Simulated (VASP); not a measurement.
# Lu: single point with r2SCAN

Lu:

```
CELL_PARAMETERS angstrom
3.25722 0.00000 0.00000
0.00000 3.25722 0.00000
0.00000 0.00000 3.25722
ATOMIC_POSITIONS crystal
Lu 0.00000 0.00000 0.00000
```

This isn't the form of Lu at room conditions, which is hcp.

```yaml
Program: VASP 6.6.1
Task: single point
Functional: r2SCAN
Potentials_or_basis: VASP PAW PBE potentials, release 64 (Lu)
Cutoff: 520 eV
k_mesh: 11 × 11 × 11
Occupations: fermi-dirac, width 0.1 eV
Spin: no spin polarisation
```

The pressure is -1.8 GPa and the band gap on the k mesh is zero (an odd number of electrons rules out a gap without spin polarisation).

Levels at points of the mesh, in eV from the Fermi level:
```
           k point  band 10  band 11  band 12  band 13  band 14  band 15
(0.00, 0.00, 0.00)    -5.82    -5.82    -5.79    -0.28    -0.28     5.99
```

Run time: 2.7 min on 1 thread of Intel Xeon 8259CL, with other jobs on the host, peak memory 0.17 GiB.

Caveat: the PAW data sets were made with another functional, which shifts forces and pressure a little; spin-orbit coupling is left out, which moves the levels of the heavy elements.
